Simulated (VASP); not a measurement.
Here is a VASP 6.6.1 calculation.

Contents of INCAR:

```
  PREC = Accurate
  ENCUT = 400
  EDIFF = 1E-6
  ISMEAR = 0
  SIGMA = 0.04
  LREAL = False
  LASPH = True
  NELM = 120
  ALGO = Normal
  ISIF = 2
  LWAVE = False
  LCHARG = False
  LDIPOL = True
  IDIPOL = 3
  DIPOL = 0.5 0.5 0.565
  GGA = PS
  IVDW = 13
  NBANDS = 32
  GGA_COMPAT = False
  NELMDL = -8
```

File KPOINTS:

```
regular mesh
0
Gamma
  9 9 1
```

File POSCAR:

```
Bi2Se3
1.0
    0.0000000000      4.1661681265      0.0000000000
   -3.6080074340     -2.0830840633      0.0000000000
    0.0000000000      0.0000000000     25.2200000000
Se Bi
3 2
Direct
    0.0000000000      0.6666666667      0.4299932881
    0.3333333359      0.3333333305      0.5644886535
    0.6666666632     -0.0000000117      0.6995870006
    0.6666666652      0.0000000037      0.4904207804
   -0.0000000059      0.6666666533      0.6391691795
```

Potentials or basis: VASP PAW PBE potentials, release 64 (Se, Bi_d).

Command:

```bash
$ cat potpaw_PBE.64/Se/POTCAR potpaw_PBE.64/Bi_d/POTCAR > POTCAR
$ mpirun -np 1 vasp_std > vasp.out
```

Problem. Estimate the dispersion energy per atom.

Solution. -0.193 eV.

Problem. Estimate the band gap on the k mesh.

Solution. 0.66 eV (least direct gap 1.13 eV).

Problem. Estimate the largest force.

Solution. 0.051 eV/Å.

Forces on the atoms (eV/Å):
```
Se   0.000  0.000 -0.046
Se   0.000  0.000  0.051
Se   0.000  0.000  0.039
Bi   0.000  0.000 -0.016
Bi   0.000  0.000 -0.029
```

Caveat: the PAW data sets were made with another functional, which shifts forces and pressure a little; spin-orbit coupling is left out, which moves the levels of the heavy elements.

Timing: the PBEsol+D4 single point behind this (5 atoms in its input) took 3.9 min of wall time on one MPI rank of Intel Xeon 8481C. The host was shared with other jobs.
